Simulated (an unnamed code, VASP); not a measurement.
## One calculation of Zr2TiO6, two programs

```xyz
9
Lattice="-1.7778 1.7778 7.5478 1.7778 -1.7778 7.5478 1.7778 1.7778 -7.5478" Properties=species:S:1:pos:R:3 pbc="T T T"
Zr    0.0000    0.0000   12.6108
Zr    0.0000    0.0000    2.4847
Ti    0.0000    0.0000    7.5478
O     0.0000    1.7778    3.7739
O     1.7778    0.0000    1.2000
O     1.7778    0.0000    6.3477
O     0.0000    1.7778    1.2000
O     0.0000    1.7778    6.3477
O     1.7778    0.0000    3.7739
```

Alike in both runs: functional PBE; k mesh 6 × 6 × 6; occupations gaussian, width 0.1 eV; collinear spin.

The unnamed code relaxed the structure, and its values are those at the end. VASP's run is a single point on that final structure, the one shown.

```csv
,VASP,unnamed code
version,VASP 6.6.1,unnamed code
potentials or method,"VASP PAW PBE potentials, release 64 (Zr_sv, Ti_sv, O)","scalar-relativistic, plane waves, PAW"
plane-wave cutoff (eV),600,420
valence electrons in the cell,72,72
```

The unnamed code gave:

```
gap on the k mesh at the Fermi level (eV) : 1.45
least direct gap on the mesh (eV)         : 1.50
pressure (GPa)                            : 0.0
rms of the force components (eV/Å)        : 0.000
net moment per atom (μB)                  : 0.00
```

What did VASP give for the same quantities?

gap on the k mesh at the Fermi level (eV): 1.44; least direct gap on the mesh (eV): 1.48; pressure (GPa): 0.2; rms of the force components (eV/Å): 0.005; net moment per atom (μB): 0.00.

The unnamed code's warnings: seeded moment not kept.

How long it took:

|  | unnamed code | VASP |
| --- | --- | --- |
| wall time | 167 s | not given |
| run on | 1 thread | 1 core |
| processor | Arm Neoverse V1 | Intel Xeon 8259CL |
| launch command | `dft run input.yaml --threads 1 --pin off --max-ram 2560MiB --backend cpu --events-out ev --progress --plain --runs-dir out` | `mpirun -np 1 vasp_std > vasp.out` |

Each run was timed once on a host shared with other jobs, which can slow it. The unnamed code's time covers its whole relaxation, of 8 steps. The unnamed code was a development build. These times show the scale of the cost.
